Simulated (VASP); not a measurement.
# MgCu31O16 (a cell with a defect) in VASP: single point with PBE

Aim: the single point of MgCu31O16 (a cell with a defect) with PBE.

All numbers are computed with VASP 6.6.1; they aren't measurements. Logs are shortened: lines on timing, memory, paths and dates and some standing lists are left out, and cuts for length are marked.

## Step 1: The cell of the first run

The cell holds a defect, 48 atoms: a = 8.520 Å, b = 8.520 Å, c = 8.520 Å, α = 90.00°, β = 90.00°, γ = 90.00°.

## Step 2: Single point, PBE

INCAR

```
SYSTEM = MgCu31O16
PREC = Accurate
ENCUT = 520
EDIFF = 1E-6
ISMEAR = -1
SIGMA = 0.01
LREAL = Auto
LASPH = .True.
NELM = 100
ALGO = Normal
ISIF = 2
LWAVE = .False.
LCHARG = .False.
GGA = PE
NELECT = 438.0
NBANDS = 250
```

KPOINTS

```
Automatic mesh
0
Gamma
  2 2 2
  0 0 0
```

POSCAR

```
MgCu31O16
1.0
    8.5200000000      0.0000000000      0.0000000000
    0.0000000000      8.5200000000      0.0000000000
    0.0000000000      0.0000000000      8.5200000000
Mg Cu O
1 31 16
Direct
    0.1250000000      0.1250000000      0.1250000000
    0.1250000000      0.1250000000      0.6250000000
    0.1250000000      0.6250000000      0.1250000000
    0.1250000000      0.6250000000      0.6250000000
    0.6250000000      0.1250000000      0.1250000000
    0.6250000000      0.1250000000      0.6250000000
    0.6250000000      0.6250000000      0.1250000000
    0.6250000000      0.6250000000      0.6250000000
    0.1250000000      0.3750000000      0.3750000000
    0.1250000000      0.3750000000      0.8750000000
    0.1250000000      0.8750000000      0.3750000000
    0.1250000000      0.8750000000      0.8750000000
    0.6250000000      0.3750000000      0.3750000000
    0.6250000000      0.3750000000      0.8750000000
    0.6250000000      0.8750000000      0.3750000000
    0.6250000000      0.8750000000      0.8750000000
    0.3750000000      0.3750000000      0.1250000000
    0.3750000000      0.3750000000      0.6250000000
    0.3750000000      0.8750000000      0.1250000000
    0.3750000000      0.8750000000      0.6250000000
    0.8750000000      0.3750000000      0.1250000000
    0.8750000000      0.3750000000      0.6250000000
    0.8750000000      0.8750000000      0.1250000000
    0.8750000000      0.8750000000      0.6250000000
    0.3750000000      0.1250000000      0.3750000000
    0.3750000000      0.1250000000      0.8750000000
    0.3750000000      0.6250000000      0.3750000000
    0.3750000000      0.6250000000      0.8750000000
    0.8750000000      0.1250000000      0.3750000000
    0.8750000000      0.1250000000      0.8750000000
    0.8750000000      0.6250000000      0.3750000000
    0.8750000000      0.6250000000      0.8750000000
    0.0000000000      0.0000000000      0.0000000000
    0.0000000000      0.0000000000      0.5000000000
    0.0000000000      0.5000000000      0.0000000000
    0.0000000000      0.5000000000      0.5000000000
    0.5000000000      0.0000000000      0.0000000000
    0.5000000000      0.0000000000      0.5000000000
    0.5000000000      0.5000000000      0.0000000000
    0.5000000000      0.5000000000      0.5000000000
    0.2500000000      0.2500000000      0.2500000000
    0.2500000000      0.2500000000      0.7500000000
    0.2500000000      0.7500000000      0.2500000000
    0.2500000000      0.7500000000      0.7500000000
    0.7500000000      0.2500000000      0.2500000000
    0.7500000000      0.2500000000      0.7500000000
    0.7500000000      0.7500000000      0.2500000000
    0.7500000000      0.7500000000      0.7500000000
```

Potentials or basis: VASP PAW PBE potentials, release 64 (Mg, Cu, O).

Launch:

```console
> cat potpaw_PBE.64/Mg/POTCAR potpaw_PBE.64/Cu/POTCAR potpaw_PBE.64/O/POTCAR > POTCAR
> mpirun -np 1 vasp_std > vasp.out
```

OUTCAR:

```text
SYSTEM = MgCu31O16
   PREC = Accurate
   ENCUT = 520
   EDIFF = 1E-6
   ISMEAR = -1
   LREAL = Auto
   LASPH = .True.
   NELM = 100
   ISIF = 2
   GGA = PE
   NELECT = 438.0

 ion  position               nearest neighbor table
   1  0.125  0.125  0.125-  33 1.84  41 1.84  11 3.01  12 3.01  17 3.01  19 3.01  21 3.01  23 3.01
                            25 3.01  26 3.01  29 3.01  30 3.01   9 3.01  10 3.01
   2  0.125  0.125  0.625-  34 1.84  42 1.84
   3  0.125  0.625  0.125-  35 1.84  43 1.84
   4  0.125  0.625  0.625-  36 1.84  44 1.84
   5  0.625  0.125  0.125-  37 1.84  45 1.84
   6  0.625  0.125  0.625-  38 1.84  46 1.84
   7  0.625  0.625  0.125-  39 1.84  47 1.84
   8  0.625  0.625  0.625-  40 1.84  48 1.84
   9  0.125  0.375  0.375-  36 1.84  41 1.84   1 3.01
  10  0.125  0.375  0.875-  35 1.84  42 1.84   1 3.01
  11  0.125  0.875  0.375-  34 1.84  43 1.84   1 3.01
  12  0.125  0.875  0.875-  33 1.84  44 1.84   1 3.01
  13  0.625  0.375  0.375-  40 1.84  45 1.84
  14  0.625  0.375  0.875-  39 1.84  46 1.84
  15  0.625  0.875  0.375-  38 1.84  47 1.84
  16  0.625  0.875  0.875-  37 1.84  48 1.84
  17  0.375  0.375  0.125-  39 1.84  41 1.84   1 3.01
  18  0.375  0.375  0.625-  40 1.84  42 1.84
[... 16 lines left out ...]
  35  0.000  0.500  0.000-   3 1.84  10 1.84  21 1.84  32 1.84
  36  0.000  0.500  0.500-   4 1.84   9 1.84  22 1.84  31 1.84
  37  0.500  0.000  0.000-   5 1.84  16 1.84  19 1.84  26 1.84
  38  0.500  0.000  0.500-   6 1.84  15 1.84  20 1.84  25 1.84
[... 8 lines left out ...]
  47  0.750  0.750  0.250-   7 1.84  15 1.84  23 1.84  31 1.84
  48  0.750  0.750  0.750-   8 1.84  16 1.84  24 1.84  32 1.84

  LATTYP: Found a simple cubic cell.
 ALAT       =     8.5200000000

  Lattice vectors:

 A1 = (   8.5200000000,   0.0000000000,   0.0000000000)
 A2 = (   0.0000000000,   8.5200000000,   0.0000000000)
 A3 = (   0.0000000000,   0.0000000000,   8.5200000000)

Analysis of symmetry for initial positions (statically):
=====================================================================
 Subroutine PRICEL returns:
 Original cell was already a primitive cell.

 Routine SETGRP: Setting up the symmetry group for a
 simple cubic supercell.

 Subroutine GETGRP returns: Found 12 space group operations
 (whereof  6 operations were pure point group operations)
 out of a pool of 48 trial point group operations.

The static configuration has the point symmetry C_3v.
 The point group associated with its full space group is D_3d.

Analysis of symmetry for dynamics (positions and initial velocities):
[... 189 lines left out ...]
   ISIF   =      2    stress and relaxation
   ISYM   =      2    0-nonsym 1-usesym 2-fastsym
   POTIM  = 0.5000    time-step for ionic-motion
   TEBEG  =    0.0;   TEEND  =   0.0 temperature during run
   PSTRESS=    0.0 pullay stress
   NELECT =     438.0000    total number of electrons
   NUPDOWN=      -1.0000    fix difference up-down
   EMIN   =  10.00;   EMAX   =-10.00  energy-range for DOS
   EFERMI =   0.00;   METHOD = LEGACY
   ISMEAR =    -1;   SIGMA  =   0.01  broadening in eV -4-tet -1-fermi 0-gaus
   EFERMI_NEDOS =   21; number of points for ismear=-14 and -15
   IALGO  =     38    algorithm
   IMIX   =      4    mixing-type and parameters
     AMIX     =   0.40;   BMIX     =  1.00
     AMIX_MAG =   1.60;   BMIX_MAG =  1.00
  volume/ion in A,a.u.               =      12.88        86.95
  Fermi-wavevector in a.u.,A,eV,Ry     =   1.459240  2.757563 28.971977  2.129380
  Thomas-Fermi vector in A             =   2.575830
   LORBIT       =      0    0 simple, 1 ext, 2 COOP (PROOUT), +10 PAW based schemes
   GGA     = PE    functional components
   LHFCALC =     F    Hartree Fock is set to
   AEXX    =    0.0000 exact exchange contribution
   IVDW    =     0    specifies the selected vdW correction
   LEPSILON=     F    determine dielectric tensor
   LRPA    =     F    only Hartree local field effects (RPA)
 non-spin polarized calculation
  energy-cutoff  :      520.00
  volume of cell :      618.47
 maximum number of plane-waves:     16663
 NGX is ok and might be reduce to    64

 number of electron     438.0000756 magnetization

 Free energy of the ion-electron system (eV)
  ---------------------------------------------------
  ext. energy  EPLUGINS =         0.00000000
  ---------------------------------------------------
  free energy    TOTEN  =      -222.54306144 eV

  energy without entropy =     -222.54306144  energy(sigma->0) =     -222.54306144

 E-fermi :   4.9875     XC(G=0): -10.9789

 val. band max:        4.7397357316   @ k =   0.0000   0.0000   0.0000
 cond. band min:       5.2102814820   @ k =   0.0000   0.0000   0.0000
 fundamental gap:      0.4705457504
 Fermi energy:         4.9875243909

 k-point     1 :       0.0000    0.0000    0.0000
  band No.  band energies     occupation
      1     -15.3878      2.00000
      2     -15.1832      2.00000
      3     -15.0748      2.00000
      4     -15.0748      2.00000
      5     -15.0710      2.00000
      6     -15.0710      2.00000
[... 925 lines left out ...]
    230       7.7238      0.00000
    231       7.8586      0.00000
 [bands above 231 left out]

------------------------ aborting loop because EDIFF is reached ----------------------------------------

  FORCE on cell =-STRESS in cart. coord.  units (eV):
  Direction    XX          YY          ZZ          XY          YZ          ZX
  --------------------------------------------------------------------------------------
  -------------------------------------------------------------------------------------
  Total        7.6282243      7.6282243      7.6282243      1.2737959      1.2737959      1.2737959
  in kB       19.7612881     19.7612881     19.7612881      3.2998307      3.2998307      3.2998307
  external PRESSURE =      19.7612881 kB  Pullay stress =       0.0000000 kB

 VOLUME and BASIS-vectors are now :
 -----------------------------------------------------------------------------
  energy-cutoff  :      520.00
  volume of cell :      618.47
      direct lattice vectors                 reciprocal lattice vectors
     8.520000000  0.000000000  0.000000000     0.117370892  0.000000000  0.000000000
     0.000000000  8.520000000  0.000000000     0.000000000  0.117370892  0.000000000
     0.000000000  0.000000000  8.520000000     0.000000000  0.000000000  0.117370892

 POSITION                                       TOTAL-FORCE (eV/Angst)
 -----------------------------------------------------------------------------------
      1.06500      1.06500      1.06500         0.000000     -0.000000      0.000000
      1.06500      1.06500      5.32500         0.000000     -0.000000      0.000000
      1.06500      5.32500      1.06500         0.000000     -0.000000      0.000000
      1.06500      5.32500      5.32500         0.000000     -0.000000      0.000000
      5.32500      1.06500      1.06500         0.000000     -0.000000      0.000000
      5.32500      1.06500      5.32500         0.000000     -0.000000      0.000000
[... 40 lines left out ...]
      6.39000      6.39000      2.13000         0.008547      0.008547     -0.016816
      6.39000      6.39000      6.39000         0.037351      0.037351      0.037351
 -----------------------------------------------------------------------------------
    total drift:                               -0.000000     -0.000000      0.000000

  FREE ENERGIE OF THE ION-ELECTRON SYSTEM (eV)
  ---------------------------------------------------
  free  energy   TOTEN  =      -222.5430614437 eV

  energy  without entropy=     -222.5430614437  energy(sigma->0) =     -222.54306144
```

Wall time 17 min (1 thread of Intel Xeon 6975P-C (Granite Rapids), shared host); peak memory 0.81 GiB.

Results:

| Quantity | Value |
| --- | --- |
| Free energy | -222.5431 eV |
| Largest force | 0.520 eV/Å |

Forces on the atoms (eV/Å):
```
Mg   0.000  0.000  0.000
Cu   0.000  0.000  0.000
Cu   0.000  0.000  0.000
Cu   0.000  0.000  0.000
Cu   0.000  0.000  0.000
Cu   0.000  0.000  0.000
Cu   0.000  0.000  0.000
Cu   0.000  0.000  0.000
Cu   0.008  0.101  0.101
Cu   0.000  0.040 -0.040
Cu   0.000 -0.040  0.040
Cu  -0.008 -0.101 -0.101
Cu  -0.003  0.050  0.050
Cu   0.000  0.018 -0.018
Cu   0.000 -0.018  0.018
Cu   0.003 -0.050 -0.050
Cu   0.101  0.101  0.008
Cu   0.050  0.050 -0.003
Cu   0.040 -0.040  0.000
Cu   0.018 -0.018  0.000
Cu  -0.040  0.040  0.000
Cu  -0.018  0.018  0.000
Cu  -0.101 -0.101 -0.008
Cu  -0.050 -0.050  0.003
Cu   0.101  0.008  0.101
Cu   0.040  0.000 -0.040
Cu   0.050 -0.003  0.050
Cu   0.018  0.000 -0.018
Cu  -0.040  0.000  0.040
Cu  -0.101 -0.008 -0.101
Cu  -0.018  0.000  0.018
Cu  -0.050  0.003 -0.050
O   -0.300 -0.300 -0.300
O    0.036  0.036 -0.118
O    0.036 -0.118  0.036
O    0.017 -0.009 -0.009
O   -0.118  0.036  0.036
O   -0.009  0.017 -0.009
O   -0.009 -0.009  0.017
O   -0.037 -0.037 -0.037
O    0.300  0.300  0.300
O   -0.036 -0.036  0.118
O   -0.036  0.118 -0.036
O   -0.017  0.009  0.009
O    0.118 -0.036 -0.036
O    0.009 -0.017  0.009
O    0.009  0.009 -0.017
O    0.037  0.037  0.037
```

Levels at points of the mesh, in eV from the Fermi level:
```
           k point  band 216  band 217  band 218  band 219  band 220  band 221  band 222  band 223
(0.00, 0.00, 0.00)     -0.61     -0.26     -0.26     -0.25      0.22      1.01      1.01      1.37
(0.50, 0.00, 0.00)     -0.51     -0.43     -0.36     -0.32      0.58      0.87      1.52      1.55
(0.50, 0.50, 0.00)     -0.68     -0.51     -0.50     -0.44      0.75      1.24      1.25      1.30
(0.50, 0.50, 0.50)     -0.70     -0.70     -0.66     -0.63      0.87      1.60      1.60      1.65
```

Caveat: the cell carries a net charge on a neutralising background, which shifts energy and pressure; the cell is charged against a uniform background, so pressure and absolute levels hang on convention.
